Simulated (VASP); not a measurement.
# Si4C (P-4m2) in VASP: relaxation of cell and atoms with PBE

Aim: the relaxation of cell and atoms of Si4C with PBE.

Program: VASP 6.6.1. These are calculated values, not measurements. Logs are shortened: lines on timing, memory, paths and dates and some standing lists are left out, and cuts for length are marked.

## (1) The cell of the first run

The structure is tetragonal, space group P-4m2 (No. 115). The conventional cell has a = 3.750 Å, b = 3.750 Å, c = 5.275 Å, α = 90.00°, β = 90.00°, γ = 90.00°. Si (site symmetry 2mm) has 2 Si at 1.88 Å and 2 C at 2.22 Å within 2.5 Å. Within 2.6 Å of Si (site symmetry 2mm) lie 3 Si at 1.88 to 2.55 Å. Within 3.0 Å of C (site symmetry -4m2) lie 12 Si at 2.22 to 2.94 Å.

The cell was generated, and may not be a known phase.

## (2) Relaxation of cell and atoms, PBE

INCAR reads:

```
SYSTEM = Si4C
PREC     = Accurate       ! precision mode
ENCUT    = 600            ! plane-wave cutoff, eV
EDIFF    = 1E-7           ! SCF threshold, eV
ISMEAR   = 0              ! smearing method
SIGMA    = 0.2            ! smearing width, eV
LREAL    = .FALSE.        ! projectors in reciprocal space
LASPH    = .TRUE.         ! aspherical terms in the spheres
NELM     = 120            ! most SCF steps
ALGO     = Normal         ! electronic algorithm
ISIF     = 3              ! what is computed and relaxed
LWAVE    = .FALSE.        ! write WAVECAR
LCHARG   = .FALSE.        ! write CHGCAR
GGA      = PE             ! functional
IBRION   = 2              ! ionic algorithm
NSW      = 36             ! ionic steps
EDIFFG   = -0.08          ! ionic threshold
GGA_COMPAT= .FALSE.      
NELMIN   = 4
```

KPOINTS reads:

```
regular mesh
0
G
  4 4 3
  0 0 0
```

POSCAR reads:

```
Si4C
1.0
    3.7500590600      0.0000000000      0.0000000000
    0.0000000000      3.7500590600      0.0000000000
    0.0000000000      0.0000000000      5.2747439900
Si C
4 1
Direct
    0.0000000000      0.5000000000      0.7248116100
    0.5000000000      0.0000000000      0.2751883900
    0.5000000000      0.5000000000      0.2583250200
    0.5000000000      0.5000000000      0.7416749800
    0.0000000000      0.0000000000      0.5000000000
```

Potentials or basis: VASP PAW PBE potentials, release 64 (Si, C).

The run is started by

```sh
cat potpaw_PBE.64/Si/POTCAR potpaw_PBE.64/C/POTCAR > POTCAR
mpirun -np 1 vasp_std > vasp.out
```

OUTCAR:

```text
SYSTEM = Si4C
   PREC = Accurate
   ENCUT = 600
   EDIFF = 1E-7
   ISMEAR = 0
   LREAL = .FALSE.
   LASPH = .TRUE.
   NELM = 120
   ISIF = 3
   GGA = PE
   IBRION = 2
   NSW = 36
   EDIFFG = -0.08
   NELMIN = 4

 ion  position               nearest neighbor table
   1  0.000  0.500  0.725-   4 1.88   4 1.88   5 2.22   5 2.22   3 3.09   3 3.09
   2  0.500  0.000  0.275-   3 1.88   3 1.88   5 2.22   5 2.22   4 3.09   4 3.09
   3  0.500  0.500  0.258-   2 1.88   2 1.88   4 2.55   4 2.73   1 3.09   1 3.09
   4  0.500  0.500  0.742-   1 1.88   1 1.88   3 2.55   3 2.73   2 3.09   2 3.09
   5  0.000  0.000  0.500-   1 2.22   2 2.22   1 2.22   2 2.22

  LATTYP: Found a simple tetragonal cell.
 ALAT       =     3.7500590600
 C/A-ratio  =     1.4065762447

  Lattice vectors:

 A1 = (   3.7500590600,   0.0000000000,   0.0000000000)
 A2 = (   0.0000000000,   3.7500590600,   0.0000000000)
 A3 = (   0.0000000000,   0.0000000000,   5.2747439900)

Analysis of symmetry for initial positions (statically):
=====================================================================
 Subroutine PRICEL returns:
 Original cell was already a primitive cell.

 Routine SETGRP: Setting up the symmetry group for a
 simple tetragonal supercell.

 Subroutine GETGRP returns: Found  8 space group operations
 (whereof  8 operations were pure point group operations)
 out of a pool of 16 trial point group operations.

The static configuration has the point symmetry D_2d.

Analysis of symmetry for dynamics (positions and initial velocities):
=====================================================================
 Subroutine PRICEL returns:
 Original cell was already a primitive cell.

 Routine SETGRP: Setting up the symmetry group for a
 simple tetragonal supercell.

 Subroutine GETGRP returns: Found  8 space group operations
 (whereof  8 operations were pure point group operations)
 out of a pool of 16 trial point group operations.

The dynamic configuration has the point symmetry D_2d.

 Subroutine INISYM returns: Found  8 space group operations
 (whereof  8 operations are pure point group operations),
 and found     1 'primitive' translations

----------------------------------------------------------------------------------------

                                     Primitive cell

  volume of cell :      74.1784

  direct lattice vectors                    reciprocal lattice vectors
     3.750059060  0.000000000  0.000000000     0.266662467  0.000000000  0.000000000
     0.000000000  3.750059060  0.000000000     0.000000000  0.266662467  0.000000000
     0.000000000  0.000000000  5.274743990     0.000000000  0.000000000  0.189582661

  length of vectors
     3.750059060  3.750059060  5.274743990     0.266662467  0.266662467  0.189582661

  position of ions in fractional coordinates (direct lattice)
[... 63 lines left out ...]
   PREC   = accura    normal or accurate (medium, high low for compatibility)
   ISTART =      0    job   : 0-new  1-cont  2-samecut
   ICHARG =      2    charge: 1-file 2-atom 10-const
   ISPIN  =      1    spin polarized calculation?
   LNONCOLLINEAR =      F non collinear calculations
   LSORBIT =      F    spin-orbit coupling
   LASPH  =      T    aspherical Exc in radial PAW
   ENCUT  =  600.0 eV  44.10 Ry    6.64 a.u.   7.49  7.49 10.53*2*pi/ulx,y,z
   NELM   =    120;   NELMIN=  4; NELMDL= -5     # of ELM steps
   EDIFF  = 0.1E-06   stopping-criterion for ELM
   LREAL  =      F    real-space projection
   EDIFFG = -.8E-01   stopping-criterion for IOM
   NSW    =     36    number of steps for IOM
   IBRION =      2    ionic relax: 0-MD 1-quasi-New 2-CG
   NFREE  =      1    steps in history (QN), initial steepest desc. (CG)
   ISIF   =      3    stress and relaxation
   ISYM   =      2    0-nonsym 1-usesym 2-fastsym
   POTIM  = 0.5000    time-step for ionic-motion
   TEBEG  =    0.0;   TEEND  =   0.0 temperature during run
   PSTRESS=    0.0 pullay stress
   NELECT =      20.0000    total number of electrons
   NUPDOWN=      -1.0000    fix difference up-down
   EMIN   =  10.00;   EMAX   =-10.00  energy-range for DOS
   EFERMI =   0.00;   METHOD = LEGACY
   ISMEAR =     0;   SIGMA  =   0.20  broadening in eV -4-tet -1-fermi 0-gaus
   EFERMI_NEDOS =   21; number of points for ismear=-14 and -15
   IALGO  =     38    algorithm
   IMIX   =      4    mixing-type and parameters
     AMIX     =   0.40;   BMIX     =  1.00
     AMIX_MAG =   1.60;   BMIX_MAG =  1.00
  volume/ion in A,a.u.               =      14.84       100.12
  Fermi-wavevector in a.u.,A,eV,Ry     =   1.057610  1.998593 15.218651  1.118539
  Thomas-Fermi vector in A             =   2.192889
   LORBIT       =      0    0 simple, 1 ext, 2 COOP (PROOUT), +10 PAW based schemes
   GGA     = PE    functional components
   LHFCALC =     F    Hartree Fock is set to
   AEXX    =    0.0000 exact exchange contribution
   IVDW    =     0    specifies the selected vdW correction
   LEPSILON=     F    determine dielectric tensor
   LRPA    =     F    only Hartree local field effects (RPA)
 conjugate gradient relaxation of ions
 non-spin polarized calculation
 Gauss-broadening in eV      SIGMA  =   0.20
  energy-cutoff  :      600.00
  volume of cell :       74.18
 maximum number of plane-waves:      2501
 NGX is ok and might be reduce to    30

--------------------------------------- Ionic step        1  -------------------------------------------

 number of electron      20.0000002 magnetization

 Free energy of the ion-electron system (eV)
  ---------------------------------------------------
  ext. energy  EPLUGINS =         0.00000000
  ---------------------------------------------------
  free energy    TOTEN  =       -18.51856393 eV

  energy without entropy =      -18.48927230  energy(sigma->0) =      -18.50391812

 E-fermi :   7.9170     XC(G=0): -10.3438

 val. band max:        7.8695858171   @ k =   0.5000   0.0000   0.3333
 cond. band min:       8.0260656600   @ k =   0.5000   0.5000   0.0000
 fundamental gap:      0.1564798429
 Fermi energy:         7.9170169471
[... 523 lines left out ...]
  FREE ENERGIE OF THE ION-ELECTRON SYSTEM (eV)
  ---------------------------------------------------
  free  energy   TOTEN  =       -22.9039345595 eV

  energy  without entropy=      -22.8590162614  energy(sigma->0) =      -22.88147541

[... ionic steps 4 to 20 ...]

--------------------------------------- Ionic step       21  -------------------------------------------

 number of electron      20.0000002 magnetization

------------------------ aborting loop because EDIFF is reached ----------------------------------------
[... 73 lines left out ...]
--------------------------------------- Ionic step       23  -------------------------------------------

 number of electron      20.0000003 magnetization

 Free energy of the ion-electron system (eV)
  ---------------------------------------------------
  ext. energy  EPLUGINS =         0.00000000
  ---------------------------------------------------
  free energy    TOTEN  =       -26.59272461 eV

  energy without entropy =      -26.53226902  energy(sigma->0) =      -26.56249681

 E-fermi :   5.9240     XC(G=0):  -9.4911

 val. band max:        5.8728268461   @ k =   0.0000   0.0000   0.0000
 cond. band min:       5.9526330934   @ k =   0.2500   0.0000   0.3333
 fundamental gap:      0.0798062473
 Fermi energy:         5.9240110795
[... 234 lines left out ...]
  FREE ENERGIE OF THE ION-ELECTRON SYSTEM (eV)
  ---------------------------------------------------
  free  energy   TOTEN  =       -26.5927246107 eV

  energy  without entropy=      -26.5322690169  energy(sigma->0) =      -26.56249681

 reached required accuracy - stopping structural energy minimisation
```

CONTCAR:

```text
Si4C
   1.00000000000000
     4.0641066843343152   -0.0000000000000000   -0.0000000000000000
    -0.0000000000000000    4.0641066843343152   -0.0000000000000000
     0.0000000000000000    0.0000000000000000    5.2635468637706193
  Si              C
     4     1
Direct
     0.0000000000000000    0.5000000000000000    0.4993963055216334
     0.5000000000000000    0.0000000000000000    0.5006036944783666
     0.5000000000000000    0.5000000000000000    0.2236288319422884
     0.5000000000000000    0.5000000000000000    0.7763711680577119
     0.0000000000000000    0.0000000000000000    0.5000000000000000

  0.00000000E+00  0.00000000E+00  0.00000000E+00
  0.00000000E+00  0.00000000E+00  0.00000000E+00
  0.00000000E+00  0.00000000E+00  0.00000000E+00
  0.00000000E+00  0.00000000E+00  0.00000000E+00
  0.00000000E+00  0.00000000E+00  0.00000000E+00
```

Run time: 4.8 min. Hardware: 1 thread of Intel Xeon (Emerald Rapids), shared host; peak memory 0.19 GiB.

What came out:

```
Free energy                           : -26.5927 eV
Relaxed volume                        : 17.39 Å³/atom
Relaxed cell                          : a = 4.064 Å, b = 4.064 Å, c = 5.264 Å, α = 90.00°, β = 90.00°, γ = 90.00°
Space group after relaxing (to 0.1 Å) : P4/mmm (No. 123)
Energy gained by relaxing             : 1614.8 meV/atom
Ionic steps                           : 23
Pressure after relaxing               : 0.1 GPa
Largest force after relaxing          : 0.014 eV/Å
Band gap on the k mesh                : zero (bands 10 and 11 overlap by 1.22 eV)
```

Forces on the atoms (eV/Å):
```
Si   0.000  0.000  0.009
Si   0.000  0.000 -0.009
Si   0.000  0.000 -0.014
Si   0.000  0.000  0.014
C    0.000  0.000  0.000
```

Stress tensor (GPa, compression positive):
```
-0.10  0.00  0.00
 0.00 -0.10  0.00
 0.00  0.00  0.36
```

Step by step:
```tsv
step	energy change (eV)	largest force (eV/Å)	pressure (GPa)	volume (Å³)
1	0.0000	2.3201	45.75	74.18
2	-2.9326	1.2891	-11.29	125.84
3	-4.3854	1.8681	-3.85	99.38
4	-4.3860	1.8783	-3.45	98.85
5	-4.8716	1.9734	-2.41	94.94
6	-5.2134	3.1932	6.43	83.30
7	-5.3475	1.8435	1.52	88.10
8	-5.3687	1.7832	2.70	86.65
9	-5.7177	1.7075	2.69	86.24
10	-6.7787	1.5854	2.87	84.99
11	-7.4628	0.5883	5.78	82.45
12	-7.5040	0.1124	4.49	82.98
13	-7.9447	0.6143	-1.50	89.19
14	-7.9547	0.5925	-2.22	90.18
15	-8.0366	0.4140	0.58	87.08
16	-8.0367	0.4061	0.71	86.96
17	-8.0542	0.1898	-0.51	87.50
18	-8.0546	0.1986	-0.38	87.43
19	-8.0613	0.1701	0.08	86.91
20	-8.0655	0.1278	0.92	86.03
21	-8.0693	0.0931	0.66	86.27
22	-8.0732	0.0095	0.07	86.88
23	-8.0742	0.0136	0.06	86.94
```

Final structure:
```
CELL_PARAMETERS angstrom
4.06411 0.00000 0.00000
0.00000 4.06411 0.00000
0.00000 0.00000 5.26355
ATOMIC_POSITIONS crystal
Si 0.00000 0.50000 0.49940
Si 0.50000 0.00000 0.50060
Si 0.50000 0.50000 0.22363
Si 0.50000 0.50000 0.77637
C 0.00000 0.00000 0.50000
```

Caveat: the k points lie up to 0.40 Å⁻¹ apart in the final cell, too coarse for converged energies and pressures of a metal; the volume moved by over 15 % at a fixed basis, so the end points are rough.

The gap in the log of VASP goes by the Fermi energy; the results here count the filled bands.